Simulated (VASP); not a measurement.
# AlCuC4N4 (P-43m) in VASP: single point with PBE

Aim: the single point of AlCuC4N4 with PBE.

All numbers are computed with VASP 6.6.1; they aren't measurements. Logs are shortened: lines on timing, memory, paths and dates and some standing lists are left out, and cuts for length are marked.

## 1. The cell of the first run

It takes space group P-43m (No. 215, cubic). The conventional cell has a = 5.704 Å, b = 5.704 Å, c = 5.704 Å, α = 90.00°, β = 90.00°, γ = 90.00°. Within 2.4 Å of Al (site symmetry -43m) lie 4 N at 1.84 Å. Cu (site symmetry -43m) has 4 C at 1.92 Å within 2.5 Å. Within 1.6 Å of C (site symmetry 3m) lie 1 N at 1.17 Å. Within 1.6 Å of N (site symmetry 3m) lie 1 C at 1.17 Å.

## 2. Single point, PBE

INCAR

```
SYSTEM = AlCuC4N4
PREC     = Accurate       ! precision mode
ENCUT    = 820            ! plane-wave cutoff, eV
EDIFF    = 1E-6           ! SCF threshold, eV
ISMEAR   = 0              ! smearing method
SIGMA    = 0.02           ! smearing width, eV
LREAL    = .False.        ! projectors in reciprocal space
LASPH    = .True.         ! aspherical terms in the spheres
NELM     = 120            ! most SCF steps
ALGO     = Normal         ! electronic algorithm
ISIF     = 2              ! what is computed and relaxed
LWAVE    = .False.        ! write WAVECAR
LCHARG   = .True.         ! write CHGCAR
GGA      = PE             ! functional
LELF     = .True.         ! ELF
LVHAR    = .True.       
NBANDS   = 40             ! bands
GGA_COMPAT= .False.
```

KPOINTS

```
Automatic mesh
0
Gamma
  4 4 4
  0 0 0
```

POSCAR

```
AlCuC4N4
1.0
    5.7042374320      0.0000000000      0.0000000000
    0.0000000000      5.7042374320      0.0000000000
    0.0000000000      0.0000000000      5.7042374320
Al Cu C N
1 1 4 4
Direct
    0.5000000000      0.5000000000      0.5000000000
    0.0000000000      0.0000000000      0.0000000000
    0.1945135037      0.1945135037      0.1945135037
    0.1945135037      0.8054864963      0.8054864963
    0.8054864963      0.1945135037      0.8054864963
    0.8054864963      0.8054864963      0.1945135037
    0.3133752770      0.3133752770      0.3133752770
    0.3133752770      0.6866247230      0.6866247230
    0.6866247230      0.3133752770      0.6866247230
    0.6866247230      0.6866247230      0.3133752770
```

Potentials or basis: VASP PAW PBE potentials, release 64 (Al, Cu_sv_GW, C, N).

Command:

```bash
$ cat potpaw_PBE.64/Al/POTCAR potpaw_PBE.64/Cu_sv_GW/POTCAR potpaw_PBE.64/C/POTCAR potpaw_PBE.64/N/POTCAR > POTCAR
$ mpirun -np 1 vasp_std > vasp.out
```

OUTCAR:

```text
SYSTEM = AlCuC4N4
   PREC = Accurate
   ENCUT = 820
   EDIFF = 1E-6
   ISMEAR = 0
   LREAL = .False.
   LASPH = .True.
   NELM = 120
   ISIF = 2
   GGA = PE

 ion  position               nearest neighbor table
   1  0.500  0.500  0.500-   7 1.84   8 1.84   9 1.84  10 1.84
   2  0.000  0.000  0.000-   3 1.92   4 1.92   5 1.92   6 1.92
   3  0.195  0.195  0.195-   7 1.17   2 1.92
   4  0.195  0.805  0.805-   8 1.17   2 1.92
   5  0.805  0.195  0.805-   9 1.17   2 1.92
   6  0.805  0.805  0.195-  10 1.17   2 1.92
   7  0.313  0.313  0.313-   3 1.17   1 1.84
   8  0.313  0.687  0.687-   4 1.17   1 1.84
   9  0.687  0.313  0.687-   5 1.17   1 1.84
  10  0.687  0.687  0.313-   6 1.17   1 1.84

  LATTYP: Found a simple cubic cell.
 ALAT       =     5.7042374320

  Lattice vectors:

 A1 = (   5.7042374320,   0.0000000000,   0.0000000000)
 A2 = (   0.0000000000,   5.7042374320,   0.0000000000)
 A3 = (   0.0000000000,   0.0000000000,   5.7042374320)

Analysis of symmetry for initial positions (statically):
=====================================================================
 Subroutine PRICEL returns:
 Original cell was already a primitive cell.

 Routine SETGRP: Setting up the symmetry group for a
 simple cubic supercell.

 Subroutine GETGRP returns: Found 24 space group operations
 (whereof 24 operations were pure point group operations)
 out of a pool of 48 trial point group operations.

The static configuration has the point symmetry T_d .

Analysis of symmetry for dynamics (positions and initial velocities):
=====================================================================
 Subroutine PRICEL returns:
 Original cell was already a primitive cell.

 Routine SETGRP: Setting up the symmetry group for a
 simple cubic supercell.

 Subroutine GETGRP returns: Found 24 space group operations
 (whereof 24 operations were pure point group operations)
 out of a pool of 48 trial point group operations.

The dynamic configuration has the point symmetry T_d .

 Subroutine INISYM returns: Found 24 space group operations
 (whereof 24 operations are pure point group operations),
 and found     1 'primitive' translations

----------------------------------------------------------------------------------------

                                     Primitive cell

[... 97 lines left out ...]
   ISIF   =      2    stress and relaxation
   ISYM   =      2    0-nonsym 1-usesym 2-fastsym
   POTIM  = 0.5000    time-step for ionic-motion
   TEBEG  =    0.0;   TEEND  =   0.0 temperature during run
   PSTRESS=    0.0 pullay stress
   NELECT =      58.0000    total number of electrons
   NUPDOWN=      -1.0000    fix difference up-down
   EMIN   =  10.00;   EMAX   =-10.00  energy-range for DOS
   EFERMI =   0.00;   METHOD = LEGACY
   ISMEAR =     0;   SIGMA  =   0.02  broadening in eV -4-tet -1-fermi 0-gaus
   EFERMI_NEDOS =   21; number of points for ismear=-14 and -15
   IALGO  =     38    algorithm
   IMIX   =      4    mixing-type and parameters
     AMIX     =   0.40;   BMIX     =  1.00
     AMIX_MAG =   1.60;   BMIX_MAG =  1.00
  volume/ion in A,a.u.               =      18.56       125.25
  Fermi-wavevector in a.u.,A,eV,Ry     =   1.110930  2.099353 16.791831  1.234165
  Thomas-Fermi vector in A             =   2.247487
   LORBIT       =      0    0 simple, 1 ext, 2 COOP (PROOUT), +10 PAW based schemes
   GGA     = PE    functional components
   LHFCALC =     F    Hartree Fock is set to
   AEXX    =    0.0000 exact exchange contribution
   IVDW    =     0    specifies the selected vdW correction
   LEPSILON=     F    determine dielectric tensor
   LRPA    =     F    only Hartree local field effects (RPA)
 non-spin polarized calculation
 Gauss-broadening in eV      SIGMA  =   0.02
  energy-cutoff  :      820.00
  volume of cell :      185.61
 maximum number of plane-waves:      9952
 NGX is ok and might be reduce to    54

 number of electron      57.9999982 magnetization

 Free energy of the ion-electron system (eV)
  ---------------------------------------------------
  ext. energy  EPLUGINS =         0.00000000
  ---------------------------------------------------
  free energy    TOTEN  =       -77.44546504 eV

  energy without entropy =      -77.44546504  energy(sigma->0) =      -77.44546504

 E-fermi :  -0.9152     XC(G=0):  -7.4459

 val. band max:       -1.0778631292   @ k =   0.5000   0.5000   0.0000
 cond. band min:       2.8870045358   @ k =   0.0000   0.0000   0.0000
 fundamental gap:      3.9648676650
 Fermi energy:        -0.9152425964

 k-point     1 :       0.0000    0.0000    0.0000
  band No.  band energies     occupation
      1    -112.4353      2.00000
      2     -69.7846      2.00000
      3     -69.7846      2.00000
      4     -69.7846      2.00000
      5     -18.4147      2.00000
      6     -18.1658      2.00000
[... 419 lines left out ...]
     39       6.9548      0.00000
     40       7.0395      0.00000

------------------------ aborting loop because EDIFF is reached ----------------------------------------

  FORCE on cell =-STRESS in cart. coord.  units (eV):
  Direction    XX          YY          ZZ          XY          YZ          ZX
  --------------------------------------------------------------------------------------
  -------------------------------------------------------------------------------------
  Total        0.1671092      0.1671092      0.1671092      0.0000000      0.0000000     -0.0000000
  in kB        1.4425077      1.4425077      1.4425077      0.0000000      0.0000000     -0.0000000
  external PRESSURE =       1.4425077 kB  Pullay stress =       0.0000000 kB

 VOLUME and BASIS-vectors are now :
 -----------------------------------------------------------------------------
  energy-cutoff  :      820.00
  volume of cell :      185.61
      direct lattice vectors                 reciprocal lattice vectors
     5.704237432  0.000000000  0.000000000     0.175308271  0.000000000  0.000000000
     0.000000000  5.704237432  0.000000000     0.000000000  0.175308271  0.000000000
     0.000000000  0.000000000  5.704237432     0.000000000  0.000000000  0.175308271

 POSITION                                       TOTAL-FORCE (eV/Angst)
 -----------------------------------------------------------------------------------
      2.85212      2.85212      2.85212         0.000000     -0.000000     -0.000000
      0.00000      0.00000      0.00000         0.000000     -0.000000     -0.000000
      1.10955      1.10955      1.10955        -0.209512     -0.209512     -0.209512
      1.10955      4.59469      4.59469        -0.209512      0.209512      0.209512
      4.59469      1.10955      4.59469         0.209512     -0.209512      0.209512
      4.59469      4.59469      1.10955         0.209512      0.209512     -0.209512
      1.78757      1.78757      1.78757         0.216349      0.216349      0.216349
      1.78757      3.91667      3.91667         0.216349     -0.216349     -0.216349
      3.91667      1.78757      3.91667        -0.216349      0.216349     -0.216349
      3.91667      3.91667      1.78757        -0.216349     -0.216349      0.216349
 -----------------------------------------------------------------------------------
    total drift:                                0.000000      0.000000     -0.000000

  FREE ENERGIE OF THE ION-ELECTRON SYSTEM (eV)
  ---------------------------------------------------
  free  energy   TOTEN  =       -77.4454650405 eV

  energy  without entropy=      -77.4454650405  energy(sigma->0) =      -77.44546504
```

stdout:

```text
POSCAR found type information on POSCAR AlCuC N
 POSCAR found :  4 types and      10 ions
 scaLAPACK will be used
 LDA part: xc-table for (Slater+PW92), standard interpolation
 POSCAR, INCAR and KPOINTS ok, starting setup
 FFT: planning ... GRIDC
 FFT: planning ... GRID_SOFT
 FFT: planning ... GRID
 WAVECAR not read
 entering main loop
```

Wall time 4.2 min (1 thread of AMD EPYC 7R13 (Zen 3), shared host); peak memory 0.47 GiB.

What came out:

```
Free energy            : -77.4455 eV
Pressure               : 0.1 GPa
Largest force          : 0.375 eV/Å
Band gap on the k mesh : 3.96 eV (least direct gap 4.07 eV)
```

Forces on the atoms (eV/Å):
```
Al   0.000  0.000  0.000
Cu   0.000  0.000  0.000
C   -0.210 -0.210 -0.210
C   -0.210  0.210  0.210
C    0.210 -0.210  0.210
C    0.210  0.210 -0.210
N    0.216  0.216  0.216
N    0.216 -0.216 -0.216
N   -0.216  0.216 -0.216
N   -0.216 -0.216  0.216
```

Levels at points of the mesh, in eV from the valence-band top:
| k point | band 26 | band 27 | band 28 | band 29 | band 30 | band 31 | band 32 | band 33 |
| --- | --- | --- | --- | --- | --- | --- | --- | --- |
| (0.00, 0.00, 0.00) | -1.28 | -0.27 | -0.27 | -0.27 | 3.96 | 3.96 | 3.96 | 4.55 |
| (0.50, 0.00, 0.00) | -1.16 | -0.19 | -0.03 | -0.03 | 4.08 | 4.08 | 4.30 | 4.34 |
| (0.50, 0.50, 0.00) | -1.15 | -0.17 | 0.00 | 0.00 | 4.17 | 4.40 | 4.51 | 4.51 |
| (0.50, 0.50, 0.50) | -1.27 | -0.19 | -0.19 | -0.19 | 4.40 | 4.40 | 4.40 | 4.69 |
